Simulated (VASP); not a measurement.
# BAs (F-43m) in VASP: single point with PBE

Aim: the single point of BAs with PBE.

Everything below comes from runs of VASP 6.6.1. Logs are shortened: lines on timing, memory, paths and dates and some standing lists are left out, and cuts for length are marked.

### Step 1. The cell of the first run

The structure is cubic, space group F-43m (No. 216). Conventional cell: a = 4.809 Å, b = 4.809 Å, c = 4.809 Å, α = 90.00°, β = 90.00°, γ = 90.00°. Within 2.8 Å of B (site symmetry -43m) lie 4 As at 2.08 Å. Within 2.8 Å of As (site symmetry -43m) lie 4 B at 2.08 Å.

### Step 2. Single point, PBE

Input file INCAR:

```
SYSTEM = BAs
PREC = Accurate
ENCUT = 500
EDIFF = 1E-6
ISMEAR = -1
SIGMA = 0.01
LREAL = .FALSE.
LASPH = .TRUE.
NELM = 120
ALGO = Normal
ISIF = 2
LWAVE = .FALSE.
LCHARG = .FALSE.
GGA = PE
NBANDS = 11
ISYM = 0
GGA_COMPAT = .FALSE.
```

Input file KPOINTS:

```
Automatic mesh
0
Gamma
  8 8 8
  0.5 0.5 0.5
```

Input file POSCAR:

```
BAs
1.0
    0.0000000000      2.4046708975      2.4046708975
    2.4046708975      0.0000000000      2.4046708975
    2.4046708975      2.4046708975      0.0000000000
B As
1 1
Direct
    0.7500000000      0.7500000000      0.7500000000
    0.0000000000      0.0000000000      0.0000000000
```

Potentials or basis: VASP PAW PBE potentials, release 64 (B, As).

Started as:

```sh
cat potpaw_PBE.64/B/POTCAR potpaw_PBE.64/As/POTCAR > POTCAR
mpirun -np 1 vasp_std > vasp.out
```

OUTCAR:

```text
SYSTEM = BAs
   PREC = Accurate
   ENCUT = 500
   EDIFF = 1E-6
   ISMEAR = -1
   LREAL = .FALSE.
   LASPH = .TRUE.
   NELM = 120
   ISIF = 2
   GGA = PE
   ISYM = 0

 ion  position               nearest neighbor table
   1  0.750  0.750  0.750-   2 2.08   2 2.08   2 2.08   2 2.08
   2  0.000  0.000  0.000-   1 2.08   1 2.08   1 2.08   1 2.08

IMPORTANT INFORMATION: All symmetrisations will be switched off!
NOSYMM: (Re-)initialisation of all symmetry stuff for point group C_1.

----------------------------------------------------------------------------------------

                                     Primitive cell

  volume of cell :      27.8097

  direct lattice vectors                    reciprocal lattice vectors
     0.000000000  2.404670897  2.404670897    -0.207928661  0.207928661  0.207928661
     2.404670897  0.000000000  2.404670897     0.207928661 -0.207928661  0.207928661
     2.404670897  2.404670897  0.000000000     0.207928661  0.207928661 -0.207928661

  length of vectors
     3.400718196  3.400718196  3.400718196     0.360143005  0.360143005  0.360143005

  position of ions in fractional coordinates (direct lattice)
     0.750000000  0.750000000  0.750000000
     0.000000000  0.000000000  0.000000000

  ion indices of the primitive-cell ions
   primitive index   ion index
                 1           1
                 2           2

----------------------------------------------------------------------------------------

 KPOINTS: Automatic mesh

Automatic generation of k-mesh.
 Grid dimensions read from file:
 generate k-points for:    8    8    8

 Generating k-lattice:

  Cartesian coordinates                     Fractional coordinates (reciprocal lattice)
    -0.025991083  0.025991083  0.025991083     0.125000000  0.000000000  0.000000000
     0.025991083 -0.025991083  0.025991083     0.000000000  0.125000000  0.000000000
     0.025991083  0.025991083 -0.025991083     0.000000000  0.000000000  0.125000000

  Length of vectors
     0.045017876  0.045017876  0.045017876

  Shift w.r.t. Gamma in fractional coordinates (k-lattice)
     0.500000000  0.500000000  0.500000000

 Subroutine IBZKPT returns following result:
 ===========================================

 Found   1024 irreducible k-points:

 Following reciprocal coordinates:
            Coordinates               Weight
  0.062500  0.062500  0.062500      2.000000
  0.062500  0.000000  0.000000      2.000000
  0.000000  0.000000 -0.062500      2.000000
  0.000000  0.062500  0.000000      2.000000
  0.187500  0.062500  0.062500      2.000000
  0.062500  0.187500  0.062500      2.000000
[... 16 lines left out ...]
  0.000000  0.250000 -0.062500      2.000000
  0.250000  0.000000 -0.062500      2.000000
 [... further k-points ...]
   k-points           NKPTS =   1024   k-points in BZ     NKDIM =   1024   number of bands    NBANDS=     11
   number of dos      NEDOS =    301   number of ions     NIONS =      2
   total plane-waves  NPLWV =  21952
   dimension x,y,z NGX =    28 NGY =   28 NGZ =   28
   dimension x,y,z NGXF=    56 NGYF=   56 NGZF=   56
   ions per type =               1   1
   NGX,Y,Z   is equivalent  to a cutoff of  13.69, 13.69, 13.69 a.u.
   NGXF,Y,Z  is equivalent  to a cutoff of  27.38, 27.38, 27.38 a.u.
 SYSTEM =  BAs
   PREC   = accura    normal or accurate (medium, high low for compatibility)
   ISTART =      0    job   : 0-new  1-cont  2-samecut
   ICHARG =      2    charge: 1-file 2-atom 10-const
   ISPIN  =      1    spin polarized calculation?
   LNONCOLLINEAR =      F non collinear calculations
   LSORBIT =      F    spin-orbit coupling
   LASPH  =      T    aspherical Exc in radial PAW
   ENCUT  =  500.0 eV  36.75 Ry    6.06 a.u.   6.20  6.20  6.20*2*pi/ulx,y,z
   NELM   =    120;   NELMIN=  2; NELMDL= -5     # of ELM steps
   EDIFF  = 0.1E-05   stopping-criterion for ELM
   LREAL  =      F    real-space projection
   EDIFFG = 0.1E-04   stopping-criterion for IOM
   NSW    =      0    number of steps for IOM
   IBRION =     -1    ionic relax: 0-MD 1-quasi-New 2-CG
   NFREE  =      0    steps in history (QN), initial steepest desc. (CG)
   ISIF   =      2    stress and relaxation
   ISYM   =      0    0-nonsym 1-usesym 2-fastsym
   POTIM  = 0.5000    time-step for ionic-motion
   TEBEG  =    0.0;   TEEND  =   0.0 temperature during run
   PSTRESS=    0.0 pullay stress
   NELECT =       8.0000    total number of electrons
   NUPDOWN=      -1.0000    fix difference up-down
   EMIN   =  10.00;   EMAX   =-10.00  energy-range for DOS
   EFERMI =   0.00;   METHOD = LEGACY
   ISMEAR =    -1;   SIGMA  =   0.01  broadening in eV -4-tet -1-fermi 0-gaus
   EFERMI_NEDOS =   21; number of points for ismear=-14 and -15
   IALGO  =     38    algorithm
   IMIX   =      4    mixing-type and parameters
     AMIX     =   0.40;   BMIX     =  1.00
     AMIX_MAG =   1.60;   BMIX_MAG =  1.00
  volume/ion in A,a.u.               =      13.90        93.83
  Fermi-wavevector in a.u.,A,eV,Ry     =   1.080702  2.042230 15.890465  1.167916
  Thomas-Fermi vector in A             =   2.216699
   LORBIT       =      0    0 simple, 1 ext, 2 COOP (PROOUT), +10 PAW based schemes
   GGA     = PE    functional components
   LHFCALC =     F    Hartree Fock is set to
   AEXX    =    0.0000 exact exchange contribution
   IVDW    =     0    specifies the selected vdW correction
   LEPSILON=     F    determine dielectric tensor
   LRPA    =     F    only Hartree local field effects (RPA)
 non-spin polarized calculation
  energy-cutoff  :      500.00
  volume of cell :       27.81
 maximum number of plane-waves:       719
 NGX is ok and might be reduce to    28

 number of electron       8.0000000 magnetization

 Free energy of the ion-electron system (eV)
  ---------------------------------------------------
  ext. energy  EPLUGINS =         0.00000000
  ---------------------------------------------------
  free energy    TOTEN  =       -11.41357703 eV

  energy without entropy =      -11.41357703  energy(sigma->0) =      -11.41357703

 E-fermi :   6.0135     XC(G=0): -10.4969

 val. band max:        5.7788169136   @ k =   0.0000   0.0000  -0.0625
 cond. band min:       7.2972975839   @ k =  -0.3750   0.0000  -0.4375
 fundamental gap:      1.5184806703
 Fermi energy:         6.0135271748

 k-point     1 :       0.0625    0.0625    0.0625
  band No.  band energies     occupation
      1      -9.2503      2.00000
      2       5.2733      2.00000
      3       5.7788      2.00000
      4       5.7788      2.00000
      5       9.2600      0.00000
      6       9.3214      0.00000
      7       9.3214      0.00000
      8      10.7176      0.00000
      9      15.6505      0.00000
     10      18.1928      0.00000
     11      18.1928      0.00000

 k-point     2 :       0.0625    0.0000    0.0000
  band No.  band energies     occupation
      1      -9.2503      2.00000
      2       5.2733      2.00000
      3       5.7788      2.00000
      4       5.7788      2.00000
      5       9.2600      0.00000
      6       9.3214      0.00000
      7       9.3214      0.00000
      8      10.7176      0.00000
      9      15.6505      0.00000
     10      18.1928      0.00000
     11      18.1928      0.00000

 k-point     3 :       0.0000    0.0000   -0.0625
  band No.  band energies     occupation
      1      -9.2503      2.00000
      2       5.2733      2.00000
      3       5.7788      2.00000
      4       5.7788      2.00000
      5       9.2600      0.00000
      6       9.3214      0.00000
      7       9.3214      0.00000
      8      10.7176      0.00000
      9      15.6505      0.00000
     10      18.1928      0.00000
     11      18.1928      0.00000

 k-point     4 :       0.0000    0.0625    0.0000
  band No.  band energies     occupation
      1      -9.2503      2.00000
      2       5.2733      2.00000
      3       5.7788      2.00000
      4       5.7788      2.00000
      5       9.2600      0.00000
      6       9.3214      0.00000
      7       9.3214      0.00000
      8      10.7176      0.00000
      9      15.6505      0.00000
     10      18.1928      0.00000
     11      18.1928      0.00000

 k-point     5 :       0.1875    0.0625    0.0625
  band No.  band energies     occupation
      1      -8.9168      2.00000
      2       3.4280      2.00000
      3       4.6683      2.00000
      4       5.5776      2.00000
      5       9.3958      0.00000
      6       9.6387      0.00000
      7      10.2043      0.00000
      8      12.1134      0.00000
      9      16.6359      0.00000
     10      16.7743      0.00000
     11      17.6206      0.00000
[... 211 lines left out ...]
 k-point    21 :       0.3125    0.2500    0.2500
  band No.  band energies     occupation
      1      -8.1152      2.00000
      2       0.5856      2.00000
      3       3.9958      2.00000
      4       4.8844      2.00000
      5       9.1094      0.00000
      6      10.4019      0.00000
      7      10.8903      0.00000
      8      13.6927      0.00000
      9      16.4807      0.00000
     10      17.2478      0.00000
     11      18.2820      0.00000

 k-point    22 :       0.0625   -0.2500    0.0000
  band No.  band energies     occupation
      1      -8.1152      2.00000
      2       0.5856      2.00000
      3       3.9958      2.00000
      4       4.8844      2.00000
      5       9.1094      0.00000
      6      10.4019      0.00000
      7      10.8903      0.00000
      8      13.6927      0.00000
      9      16.4807      0.00000
     10      17.2478      0.00000
     11      18.2820      0.00000

 k-point    23 :       0.0000    0.2500   -0.0625
  band No.  band energies     occupation
      1      -8.1152      2.00000
      2       0.5856      2.00000
      3       3.9958      2.00000
      4       4.8844      2.00000
      5       9.1094      0.00000
      6      10.4019      0.00000
      7      10.8903      0.00000
      8      13.6927      0.00000
      9      16.4807      0.00000
     10      17.2478      0.00000
     11      18.2820      0.00000

 k-point    24 :       0.2500    0.0000   -0.0625
  band No.  band energies     occupation
      1      -8.1152      2.00000
      2       0.5856      2.00000
      3       3.9958      2.00000
      4       4.8844      2.00000
      5       9.1094      0.00000
      6      10.4019      0.00000
      7      10.8903      0.00000
      8      13.6927      0.00000
      9      16.4807      0.00000
     10      17.2478      0.00000
     11      18.2820      0.00000

 [... further k-points ...]
[... 5 lines left out ...]
  --------------------------------------------------------------------------------------
  -------------------------------------------------------------------------------------
  Total        0.1030344      0.1030344      0.1030344     -0.0000004     -0.0000004     -0.0000005
  in kB        5.9360261      5.9360263      5.9360275     -0.0000214     -0.0000228     -0.0000282
  external PRESSURE =       5.9360266 kB  Pullay stress =       0.0000000 kB

 VOLUME and BASIS-vectors are now :
 -----------------------------------------------------------------------------
  energy-cutoff  :      500.00
  volume of cell :       27.81
      direct lattice vectors                 reciprocal lattice vectors
     0.000000000  2.404670897  2.404670897    -0.207928661  0.207928661  0.207928661
     2.404670897  0.000000000  2.404670897     0.207928661 -0.207928661  0.207928661
     2.404670897  2.404670897  0.000000000     0.207928661  0.207928661 -0.207928661

 POSITION                                       TOTAL-FORCE (eV/Angst)
 -----------------------------------------------------------------------------------
      3.60701      3.60701      3.60701         0.000000      0.000000      0.000000
      0.00000      0.00000      0.00000        -0.000000     -0.000000     -0.000000
 -----------------------------------------------------------------------------------
    total drift:                               -0.000000     -0.000000     -0.000000

  FREE ENERGIE OF THE ION-ELECTRON SYSTEM (eV)
  ---------------------------------------------------
  free  energy   TOTEN  =       -11.4135770327 eV

  energy  without entropy=      -11.4135770327  energy(sigma->0) =      -11.41357703
```

Wall time 5.8 min (1 thread of Intel Xeon (Emerald Rapids), shared host); peak memory 0.42 GiB.

What came out:

```
Free energy            : -11.4136 eV
Pressure               : 0.6 GPa
Band gap on the k mesh : 1.52 eV (least direct gap 3.48 eV)
```

Levels at points of the mesh, in eV from the valence-band top:
| k point | band 1 | band 2 | band 3 | band 4 | band 5 | band 6 | band 7 | band 8 | band 9 |
| --- | --- | --- | --- | --- | --- | --- | --- | --- | --- |
| (0.06, 0.06, 0.06) | -15.03 | -0.51 | 0.00 | 0.00 | 3.48 | 3.54 | 3.54 | 4.94 | 9.87 |

Caveat: a shifted mesh leaves out Γ, where band edges can lie. A k mesh can miss the band edges.
